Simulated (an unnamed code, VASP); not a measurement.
# Nb: VASP beside the unnamed code

Contents of POSCAR:

```
Nb
1.0
    2.6738804170      0.0000000000      0.0000000000
    0.0000000000      2.6738804170      0.0000000000
    0.0000000000      0.0000000000      2.6738804170
Nb
1
Direct
    0.0000000000      0.0000000000      0.0000000000
```

INCAR.step1

```
PREC = Accurate ; ENCUT = 600
ISMEAR = 0 ; SIGMA = 0.1
LREAL = F ; LASPH = T
NELM = 100 ; GGA = PE
ALGO = Normal ; EDIFF = 1E-4
LWAVE = T ; LCHARG = F
```

Contents of INCAR.step2:

```
PREC = Accurate ; ENCUT = 600
EDIFF = 1E-7 ; ISMEAR = 0
SIGMA = 0.1 ; LREAL = F
LASPH = T ; NELM = 100
ALGO = Normal ; ISIF = 3
LWAVE = F ; LCHARG = F
METAGGA = R2SCAN ; LMIXTAU = T
IBRION = 2 ; NSW = 90
EDIFFG = -0.04 ; ISTART = 1
```

KPOINTS

```
regular mesh
0
Gamma
  6 6 6
```

Input for the unnamed code:

```yaml
crystal:
  lattice:
    - [2.673880417, 0.0, 0.0]
    - [0.0, 2.673880417, 0.0]
    - [0.0, 0.0, 2.673880417]
  atoms:
    - { symbol: Nb, position: [0.0, 0.0, 0.0] }
basis:
  ecutwfc: 500
kpoints:
  mp_grid: { grid: [6, 6, 6] }
hamiltonian:
  xc: r2scan
scf:
  occupations: { method: gaussian, width: 0.1 }
  lower_state_search: "off"
output:
  forces: true
  stress: true
  eigenvalues: true
relax:
  adjacent_minimum: "off"
  f_tol: 0.04
  max_steps: 70
  cell: { stress_tol: 0.4 }
```

Alike in both runs: task relaxation of cell and atoms; functional r2SCAN; k mesh 6 × 6 × 6; occupations gaussian, width 0.1 eV; no spin polarisation.

|  | VASP | unnamed code |
| --- | --- | --- |
| version | VASP 6.6.1 | unnamed code |
| potentials or method | VASP PAW PBE potentials, release 64 (Nb_sv) | scalar-relativistic, plane waves, PAW |
| plane-wave cutoff (eV) | 600 | 500 |
| valence electrons in the cell | 13 | 13 |

```tsv
	VASP	unnamed code	unnamed code less VASP
gap on the k mesh at the Fermi level, each at its own relaxed structure (eV)	none	none	-
relaxed volume (Å³/atom)	20.34	20.32	-0.017
relaxed length of the cell vector where the two differ most in proportion (Å)	2.730	2.729	-0.0008
```

VASP's potentials were made for PBE, not for r2SCAN. A gap of «none» marks a metal or a gap that the smearing closes.

The k mesh is coarse, so the values compare programs but aren't converged.
